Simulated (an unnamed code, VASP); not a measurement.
Two plane-wave programs on Ag2O

```xyz
6
Lattice="4.7562 0.0000 0.0000 0.0000 4.7562 0.0000 0.0000 0.0000 4.7562" Properties=species:S:1:pos:R:3 pbc="T T T"
Ag    1.1891    1.1891    1.1891
Ag    1.1891    3.5672    3.5672
Ag    3.5672    3.5672    1.1891
Ag    3.5672    1.1891    3.5672
O     0.0000    0.0000    0.0000
O     2.3781    2.3781    2.3781
```

Alike in both runs: functional r2SCAN; k mesh 8 × 8 × 8; occupations gaussian, width 0.01 eV; no spin polarisation.

The unnamed code relaxed the structure, and its values are those at the end. VASP's run is a single point on that final structure, the one shown.

|  | VASP | unnamed code |
| --- | --- | --- |
| version | VASP 6.6.1 | unnamed code |
| potentials or method | VASP PAW PBE potentials, release 64 (Ag, O) | scalar-relativistic, plane waves, PAW |
| plane-wave cutoff (eV) | 660 | 500 |
| valence electrons in the cell | 56 | 88 |

|  | VASP | unnamed code | unnamed code less VASP |
| --- | --- | --- | --- |
| gap on the k mesh at the Fermi level (eV) | 0.24 | 0.24 | +0.003 |
| least direct gap on the mesh (eV) | 0.24 | 0.24 | +0.003 |
| pressure (GPa) | -0.2 | 0.0 | +0.18 |

VASP's potentials were made for PBE, not for r2SCAN. VASP's potentials hold 56 valence electrons a cell and the unnamed code's 88, so a difference there can come from the potentials and not from the codes.

Cost of the runs:

- unnamed code: 59 s of wall time on 2 threads of an Arm Neoverse V1, started by `dft run input.yaml --threads 2 --pin off --max-ram 5120MiB --backend cpu --events-out ev --progress --plain --runs-dir out`.

Each run was timed once on a host shared with other jobs, which can slow it. The unnamed code's time covers its whole relaxation, of 4 steps. The unnamed code was a development build. These times show the scale of the cost.
